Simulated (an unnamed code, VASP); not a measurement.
Two plane-wave programs on Sc5Al

```xyz
6
Lattice="5.5912 0.0000 0.0000 -2.7956 4.8421 0.0000 0.0000 0.0000 5.0647" Properties=species:S:1:pos:R:3 pbc="T T T"
Sc   -1.9151    3.3170    0.0000
Sc    3.8302    0.0000    0.0000
Sc    0.8805    1.5251    0.0000
Sc    0.0000    3.2281    2.5324
Sc    2.7956    1.6140    2.5324
Al    0.0000    0.0000    2.5324
```

Alike in both runs: task single point; functional PBE; k mesh 6 × 6 × 4; occupations gaussian, width 0.1 eV; no spin polarisation.

|  | VASP | unnamed code |
| --- | --- | --- |
| version | VASP 6.6.1 | unnamed code |
| potentials or method | VASP PAW PBE potentials, release 64 (Sc_sv, Al) | scalar-relativistic, plane waves, PAW |
| plane-wave cutoff (eV) | 520 | 420 |
| valence electrons in the cell | 58 | 58 |

The unnamed code gave:

- gap on the k mesh at the Fermi level (eV): none
- pressure (GPa): 0.0
- traceless stress, the component that is largest in VASP (GPa): 0.12
- rms of the force components (eV/Å): 0.004

Question: What did VASP give for the same quantities?

Answer: gap on the k mesh at the Fermi level (eV): none; pressure (GPa): 0.0; traceless stress, the component that is largest in VASP (GPa): 0.12; rms of the force components (eV/Å): 0.002.

Atom by atom the forces differ by 0.001 eV/Å (rms over components). A gap of «none» marks a metal or a gap that the smearing closes.

Time and hardware:

- unnamed code: 1.1 s of wall time on 4 threads of an Intel Xeon 6975P-C (Granite Rapids), started by `dft run input.yaml --threads 4 --pin off --max-ram 8192MiB --backend cpu --events-out ev --progress --plain --runs-dir out`.

Each time is that of a single run on a host shared with other jobs, which can slow it. A time includes anything else that the run computed. The unnamed code was a development build. These times show the scale of the cost.
